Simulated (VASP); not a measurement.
# YLuBr6 in VASP: single point with PBEsol

Aim: the single point of YLuBr6 with PBEsol.

All numbers are computed with VASP 6.6.1; they aren't measurements. Logs are shortened: lines on timing, memory, paths and dates and some standing lists are left out, and cuts for length are marked.

### Step 1. The cell of the first run

The typed cell holds 8 atoms: a = 7.382 Å, b = 6.811 Å, c = 6.811 Å, α = 120.00°, β = 117.47°, γ = 90.00°.

### Step 2. Single point, PBEsol

INCAR reads:

```
SYSTEM = YLuBr6
PREC = Accurate
ENCUT = 600
EDIFF = 1E-6
ISMEAR = -1
SIGMA = 0.05
LREAL = .FALSE.
LASPH = .TRUE.
NELM = 120
ALGO = Normal
ISIF = 2
LWAVE = .FALSE.
LCHARG = .FALSE.
GGA = PS
NBANDS = 49
GGA_COMPAT = .FALSE.
```

KPOINTS reads:

```
regular mesh
0
G
  4 4 4
  0 0 0
```

POSCAR reads:

```
YLuBr6
1.0
   -3.4056730785      3.9679526881      5.2105391697
    3.4055406807     -3.4029881054      4.8176353930
    3.4055456246      3.4037962782     -4.8170749049
Y Lu Br
1 1 6
Direct
    0.5001377946      0.5000805129      0.0005647374
    0.0001470754      0.0000648462      0.0005640098
    0.2477301682      0.4124703867      0.4948127950
    0.2477328165      0.7533998283      0.1663576808
    0.7524869151      0.5876658416      0.5063152643
    0.2478426806      0.0818895456     -0.1641657120
    0.7524156588      0.9182738852      0.1652965851
    0.7525194283      0.2467387119     -0.1652329350
```

Potentials or basis: VASP PAW PBE potentials, release 64 (Y_sv, Lu, Br).

Launch:

```
cat potpaw_PBE.64/Y_sv/POTCAR potpaw_PBE.64/Lu/POTCAR potpaw_PBE.64/Br/POTCAR > POTCAR
mpirun -np 1 vasp_std > vasp.out
```

OUTCAR:

```text
SYSTEM = YLuBr6
   PREC = Accurate
   ENCUT = 600
   EDIFF = 1E-6
   ISMEAR = -1
   LREAL = .FALSE.
   LASPH = .TRUE.
   NELM = 120
   ISIF = 2
   GGA = PS

 ion  position               nearest neighbor table
   1  0.500  0.500  0.001-   8 2.78   4 2.78   7 2.78   3 2.78   5 2.78   6 2.78
   2  0.000  0.000  0.001-   6 2.73   4 2.73   7 2.73   3 2.73   5 2.73   8 2.73
   3  0.248  0.412  0.495-   2 2.73   1 2.78
   4  0.248  0.753  0.166-   2 2.73   1 2.78
   5  0.752  0.588  0.506-   2 2.73   1 2.78
   6  0.248  0.082  0.836-   2 2.73   1 2.78
   7  0.752  0.918  0.165-   2 2.73   1 2.78
   8  0.753  0.247  0.835-   2 2.73   1 2.78

  LATTYP: Found a base centered monoclinic cell.
 ALAT       =    23.2952561438
 B/A-ratio  =     0.2923705857
 C/A-ratio  =     0.7265056577
 COS(beta)  =    -0.9823694059

  Lattice vectors:

 A1 = ( -10.2167593838,   3.9671445153,   5.2099786816)
 A2 = (  -6.8112187031,   0.5641564099,  10.0276140746)
 A3 = (  13.6223050084,  -0.5633482371, -10.0270535865)

Analysis of symmetry for initial positions (statically):
=====================================================================
 Subroutine PRICEL returns:
 Original cell was already a primitive cell.

 Routine SETGRP: Setting up the symmetry group for a
 base centered monoclinic supercell.

 Subroutine GETGRP returns: Found  1 space group operations
 (whereof  1 operations were pure point group operations)
 out of a pool of  4 trial point group operations.

The static configuration has the point symmetry C_1 .

Analysis of symmetry for dynamics (positions and initial velocities):
=====================================================================
 Subroutine PRICEL returns:
 Original cell was already a primitive cell.

 Routine SETGRP: Setting up the symmetry group for a
 base centered monoclinic supercell.

 Subroutine GETGRP returns: Found  1 space group operations
 (whereof  1 operations were pure point group operations)
 out of a pool of  4 trial point group operations.

The dynamic configuration has the point symmetry C_1 .

 Subroutine INISYM returns: Found  1 space group operations
 (whereof  1 operations are pure point group operations),
 and found     1 'primitive' translations

----------------------------------------------------------------------------------------

                                     Primitive cell

  volume of cell :     250.9984

  direct lattice vectors                    reciprocal lattice vectors
    -3.405673079  3.967952688  5.210539170    -0.000023111  0.130723639  0.092354373
     3.405540681 -3.402988105  4.817635393     0.146811860 -0.005336076  0.100021607
     3.405545625  3.403796278 -4.817074905     0.146803944  0.136064600 -0.007663632

  length of vectors
     7.381935796  6.810847682  6.810857563     0.160056242  0.177725963  0.200309023

  position of ions in fractional coordinates (direct lattice)
     0.500137795  0.500080513  0.000564737
     0.000147075  0.000064846  0.000564010
     0.247730168  0.412470387  0.494812795
     0.247732816  0.753399828  0.166357681
     0.752486915  0.587665842  0.506315264
     0.247842681  0.081889546  0.835834288
     0.752415659  0.918273885  0.165296585
     0.752519428  0.246738712  0.834767065

  ion indices of the primitive-cell ions
   primitive index   ion index
                 1           1
                 2           2
                 3           3
                 4           4
                 5           5
                 6           6
                 7           7
                 8           8

----------------------------------------------------------------------------------------

 KPOINTS: regular mesh

Automatic generation of k-mesh.
 Grid dimensions read from file:
 generate k-points for:    4    4    4

 Generating k-lattice:

  Cartesian coordinates                     Fractional coordinates (reciprocal lattice)
    -0.000005778  0.032680910  0.023088593     0.250000000  0.000000000  0.000000000
     0.036702965 -0.001334019  0.025005402     0.000000000  0.250000000 -0.000000000
     0.036700986  0.034016150 -0.001915908    -0.000000000  0.000000000  0.250000000

  Length of vectors
     0.040014060  0.044431491  0.050077256

  Shift w.r.t. Gamma in fractional coordinates (k-lattice)
     0.000000000  0.000000000  0.000000000

 Subroutine IBZKPT returns following result:
 ===========================================

 Found     36 irreducible k-points:

 Following reciprocal coordinates:
            Coordinates               Weight
  0.000000  0.000000  0.000000      1.000000
  0.250000 -0.000000 -0.000000      2.000000
  0.500000 -0.000000 -0.000000      1.000000
  0.000000  0.250000  0.000000      2.000000
  0.000000  0.250000 -0.250000      2.000000
  0.250000  0.250000 -0.000000      2.000000
[... 16 lines left out ...]
  0.000000  0.250000  0.500000      2.000000
  0.250000  0.250000  0.250000      2.000000
 [... further k-points ...]
   k-points           NKPTS =     36   k-points in BZ     NKDIM =     36   number of bands    NBANDS=     49
   number of dos      NEDOS =    301   number of ions     NIONS =      8
   total plane-waves  NPLWV = 174960
   dimension x,y,z NGX =    60 NGY =   54 NGZ =   54
   dimension x,y,z NGXF=   120 NGYF=  108 NGZF=  108
   ions per type =               1   1   6
   NGX,Y,Z   is equivalent  to a cutoff of  13.51, 13.18, 13.18 a.u.
   NGXF,Y,Z  is equivalent  to a cutoff of  27.02, 26.36, 26.36 a.u.
 SYSTEM =  YLuBr6
   PREC   = accura    normal or accurate (medium, high low for compatibility)
   ISTART =      0    job   : 0-new  1-cont  2-samecut
   ICHARG =      2    charge: 1-file 2-atom 10-const
   ISPIN  =      1    spin polarized calculation?
   LNONCOLLINEAR =      F non collinear calculations
   LSORBIT =      F    spin-orbit coupling
   LASPH  =      T    aspherical Exc in radial PAW
   ENCUT  =  600.0 eV  44.10 Ry    6.64 a.u.  14.74 13.60 13.60*2*pi/ulx,y,z
   NELM   =    120;   NELMIN=  2; NELMDL= -5     # of ELM steps
   EDIFF  = 0.1E-05   stopping-criterion for ELM
   LREAL  =      F    real-space projection
   EDIFFG = 0.1E-04   stopping-criterion for IOM
   NSW    =      0    number of steps for IOM
   IBRION =     -1    ionic relax: 0-MD 1-quasi-New 2-CG
   NFREE  =      0    steps in history (QN), initial steepest desc. (CG)
   ISIF   =      2    stress and relaxation
   ISYM   =      2    0-nonsym 1-usesym 2-fastsym
   POTIM  = 0.5000    time-step for ionic-motion
   TEBEG  =    0.0;   TEEND  =   0.0 temperature during run
   PSTRESS=    0.0 pullay stress
   NELECT =      78.0000    total number of electrons
   NUPDOWN=      -1.0000    fix difference up-down
   EMIN   =  10.00;   EMAX   =-10.00  energy-range for DOS
   EFERMI =   0.00;   METHOD = LEGACY
   ISMEAR =    -1;   SIGMA  =   0.05  broadening in eV -4-tet -1-fermi 0-gaus
   EFERMI_NEDOS =   21; number of points for ismear=-14 and -15
   IALGO  =     38    algorithm
   IMIX   =      4    mixing-type and parameters
     AMIX     =   0.40;   BMIX     =  1.00
     AMIX_MAG =   1.60;   BMIX_MAG =  1.00
  volume/ion in A,a.u.               =      31.37       211.73
  Fermi-wavevector in a.u.,A,eV,Ry     =   1.108875  2.095471 16.729785  1.229605
  Thomas-Fermi vector in A             =   2.245408
   LORBIT       =      0    0 simple, 1 ext, 2 COOP (PROOUT), +10 PAW based schemes
   GGA     = PS    functional components
   LHFCALC =     F    Hartree Fock is set to
   AEXX    =    0.0000 exact exchange contribution
   IVDW    =     0    specifies the selected vdW correction
   LEPSILON=     F    determine dielectric tensor
   LRPA    =     F    only Hartree local field effects (RPA)
 non-spin polarized calculation
  energy-cutoff  :      600.00
  volume of cell :      251.00
 maximum number of plane-waves:      8388
 NGX is ok and might be reduce to    60
   NGX = 29   NGY = 27   NGZ = 27

 number of electron      78.0000009 magnetization

 Free energy of the ion-electron system (eV)
  ---------------------------------------------------
  ext. energy  EPLUGINS =         0.00000000
  ---------------------------------------------------
  free energy    TOTEN  =       -37.24324660 eV

  energy without entropy =      -37.24324660  energy(sigma->0) =      -37.24324660

 E-fermi :   1.0121     XC(G=0):  -8.6626

 val. band max:       -0.1864932883   @ k =   0.0000   0.0000   0.0000
 cond. band min:       3.3314263598   @ k =   0.5000   0.5000  -0.0000
 fundamental gap:      3.5179196481
 Fermi energy:         1.0120592749

 k-point     1 :       0.0000    0.0000    0.0000
  band No.  band energies     occupation
      1     -55.2050      2.00000
      2     -41.7573      2.00000
      3     -25.9112      2.00000
      4     -25.9111      2.00000
      5     -25.8903      2.00000
      6     -21.8072      2.00000
[... 41 lines left out ...]
     48       6.2213      0.00000
     49       6.4278      0.00000

 k-point     2 :       0.2500   -0.0000   -0.0000
  band No.  band energies     occupation
      1     -55.2050      2.00000
      2     -41.7573      2.00000
      3     -25.9112      2.00000
      4     -25.9112      2.00000
      5     -25.8904      2.00000
      6     -21.8073      2.00000
[... 41 lines left out ...]
     48       5.9715      0.00000
     49       6.8088      0.00000

 k-point     3 :       0.5000   -0.0000   -0.0000
  band No.  band energies     occupation
      1     -55.2050      2.00000
      2     -41.7573      2.00000
      3     -25.9112      2.00000
      4     -25.9112      2.00000
      5     -25.8904      2.00000
      6     -21.8074      2.00000
[... 1081 lines left out ...]
     48       6.2497      0.00000
     49       6.9269      0.00000

 k-point    24 :       0.2500    0.2500    0.2500
  band No.  band energies     occupation
      1     -55.2050      2.00000
      2     -41.7573      2.00000
      3     -25.9113      2.00000
      4     -25.9112      2.00000
      5     -25.8904      2.00000
      6     -21.8078      2.00000
[... 41 lines left out ...]
     48       6.2823      0.00000
     49       6.3643      0.00000

 [... further k-points ...]

------------------------ aborting loop because EDIFF is reached ----------------------------------------

  FORCE on cell =-STRESS in cart. coord.  units (eV):
  Direction    XX          YY          ZZ          XY          YZ          ZX
  --------------------------------------------------------------------------------------
  -------------------------------------------------------------------------------------
  Total        0.1175664      0.1220780      0.1209038     -0.0038124      0.0027166     -0.0015062
  in kB        0.7504518      0.7792507      0.7717555     -0.0243352      0.0173405     -0.0096142
  external PRESSURE =       0.7671526 kB  Pullay stress =       0.0000000 kB

 VOLUME and BASIS-vectors are now :
 -----------------------------------------------------------------------------
  energy-cutoff  :      600.00
  volume of cell :      251.00
      direct lattice vectors                 reciprocal lattice vectors
    -3.405673079  3.967952688  5.210539170    -0.000023111  0.130723639  0.092354373
     3.405540681 -3.402988105  4.817635393     0.146811860 -0.005336076  0.100021607
     3.405545625  3.403796278 -4.817074905     0.146803944  0.136064600 -0.007663632

 POSITION                                       TOTAL-FORCE (eV/Angst)
 -----------------------------------------------------------------------------------
      0.00166      0.28468      5.01247         0.000012      0.000166      0.000054
      0.00164      0.00228     -0.00164         0.000248     -0.000810     -0.000223
      2.24610      1.26359      0.89439         0.017434      0.009954      0.008379
      2.28858     -1.01457      4.11907        -0.007276      0.019757     -0.005682
      1.16288      2.70941      4.31306        -0.017350     -0.009857     -0.008130
      2.28128      3.54977     -2.34037        -0.009851      0.001569      0.019694
      1.12766      0.42331      7.54815         0.009614     -0.001483     -0.019642
      1.12028      4.98769      1.08859         0.007169     -0.019297      0.005550
 -----------------------------------------------------------------------------------
    total drift:                               -0.000129     -0.000142      0.000130

  FREE ENERGIE OF THE ION-ELECTRON SYSTEM (eV)
  ---------------------------------------------------
  free  energy   TOTEN  =       -37.2432465959 eV

  energy  without entropy=      -37.2432465959  energy(sigma->0) =      -37.24324660
```

Run time: 23 min. Hardware: 1 thread of Intel Xeon 8259CL, shared host; peak memory 0.81 GiB.

Results:

```
Free energy            : -37.2432 eV
Pressure               : 0.1 GPa
Largest force          : 0.022 eV/Å
Band gap on the k mesh : 3.52 eV (least direct gap 3.74 eV)
```

Forces on the atoms (eV/Å):
```
Y    0.000  0.000  0.000
Lu   0.000 -0.001  0.000
Br   0.017  0.010  0.008
Br  -0.007  0.020 -0.006
Br  -0.017 -0.010 -0.008
Br  -0.010  0.002  0.020
Br   0.010 -0.001 -0.020
Br   0.007 -0.019  0.006
```

Levels at points of the mesh, in eV from the valence-band top:
```
           k point  band 36  band 37  band 38  band 39  band 40  band 41  band 42  band 43
(0.00, 0.00, 0.00)    -0.43    -0.10    -0.10     0.00     3.74     3.74     3.75     4.39
(0.50, 0.00, 0.00)    -0.33    -0.33    -0.33    -0.33     4.19     4.35     4.35     4.61
(0.00, 0.50, 0.00)    -0.46    -0.46    -0.29    -0.27     4.02     4.17     4.24     4.47
(0.00, 0.50, 0.50)    -0.46    -0.46    -0.29    -0.27     4.02     4.17     4.24     4.47
(0.50, 0.50, 0.00)    -0.70    -0.53    -0.46    -0.27     3.52     3.69     3.81     4.44
(0.50, 0.50, 0.50)    -0.70    -0.53    -0.46    -0.27     3.52     3.69     3.81     4.44
(0.00, 0.00, 0.50)    -0.70    -0.53    -0.46    -0.26     3.52     3.69     3.81     4.44
(0.50, 0.00, 0.50)    -0.46    -0.46    -0.29    -0.27     4.02     4.17     4.24     4.47
```

Caveat: the PAW data sets were made with another functional, which shifts forces and pressure a little; spin-orbit coupling is left out, which moves the levels of the heavy elements.
